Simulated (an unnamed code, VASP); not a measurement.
## ZnSnP2 in VASP and in the unnamed code

INCAR

```
PREC = Accurate ; ENCUT = 500
EDIFF = 1E-6 ; ISMEAR = 0
SIGMA = 0.05 ; LREAL = F
LASPH = T ; NELM = 120
ALGO = Normal ; ISIF = 2
LWAVE = F ; LCHARG = T
GGA = PS ; LELF = T
LVHAR = T ; NBANDS = 46
GGA_COMPAT = F
```

KPOINTS

```
Automatic mesh
0
Gamma
  8 8 8
```

POSCAR

```
ZnSnP2
1.0
   -2.8105826831      2.8105826831      5.4997500000
    2.8105826831     -2.8105826831      5.4997500000
    2.8105826831      2.8105826831     -5.4997500000
Zn Sn P
2 2 4
Direct
    0.7500000000      0.2500000000      0.5000000000
    0.0000000000      0.0000000000      0.0000000000
    0.2500000000      0.7500000000      0.5000000000
    0.5000000000      0.5000000000      0.0000000000
    0.3750000000      0.3504879709      0.4754879709
    0.6495120291      0.1250000000      0.0245120291
    0.1004879709      0.6250000000      0.9754879709
    0.8750000000      0.8995120291      0.5245120291
```

Input for the unnamed code:

```yaml
crystal:
  lattice:
    - [-2.8105826831, 2.8105826831, 5.49975]
    - [2.8105826831, -2.8105826831, 5.49975]
    - [2.8105826831, 2.8105826831, -5.49975]
  atoms:
    - { symbol: Zn, position: [0.75, 0.25, 0.5] }
    - { symbol: Zn, position: [0.0, 0.0, 0.0] }
    - { symbol: Sn, position: [0.25, 0.75, 0.5] }
    - { symbol: Sn, position: [0.5, 0.5, 0.0] }
    - { symbol: P, position: [0.375, 0.3504879709, 0.4754879709] }
    - { symbol: P, position: [0.6495120291, 0.125, 0.0245120291] }
    - { symbol: P, position: [0.1004879709, 0.625, 0.9754879709] }
    - { symbol: P, position: [0.875, 0.8995120291, 0.5245120291] }
basis:
  ecutwfc: 520.0
kpoints:
  mp_grid: { grid: [8, 8, 8] }
hamiltonian:
  xc: pbesol
scf:
  occupations: { method: gaussian, width: 0.05 }
output:
  forces: true
  stress: true
  eigenvalues: true
```

Alike in both runs: task single point; functional PBEsol; k mesh 8 × 8 × 8; occupations gaussian, width 0.05 eV; no spin polarisation.

|  | VASP | unnamed code |
| --- | --- | --- |
| version | VASP 6.6.1 | unnamed code |
| potentials or method | VASP PAW PBE potentials, release 64 (Zn, Sn_d, P) | scalar-relativistic, plane waves, PAW |
| plane-wave cutoff (eV) | 500 | 520 |
| valence electrons in the cell | 72 | 72 |

The unnamed code gave:

| Item | Value |
| --- | --- |
| gap on the k mesh at the Fermi level (eV) | 0.86 |
| least direct gap on the mesh (eV) | 0.86 |
| pressure (GPa) | 2.0 |
| traceless stress, the component that is largest in VASP (GPa) | 0.88 |
| rms of the force components (eV/Å) | 0.007 |

Estimate VASP's values.

gap on the k mesh at the Fermi level (eV): 0.88; least direct gap on the mesh (eV): 0.88; pressure (GPa): 2.1; traceless stress, the component that is largest in VASP (GPa): 0.89; rms of the force components (eV/Å): 0.004.

VASP's potentials were made for PBE, not for PBEsol. Atom by atom the forces differ by 0.010 eV/Å (rms over components). The functional is the same, so the differences come from potentials, cutoffs and numerics.

How long it took:

- unnamed code: 21 s of wall time on 2 threads of an Intel Xeon 6975P-C (Granite Rapids), started by `dft run input.yaml --threads 2 --pin off --max-ram 4096MiB --backend cpu --events-out ev --progress --plain --runs-dir out`.

Each run was timed once on a host shared with other jobs, which can slow it. A run may also have computed things that aren't shown. The unnamed code was a development build. These times show the scale of the cost.
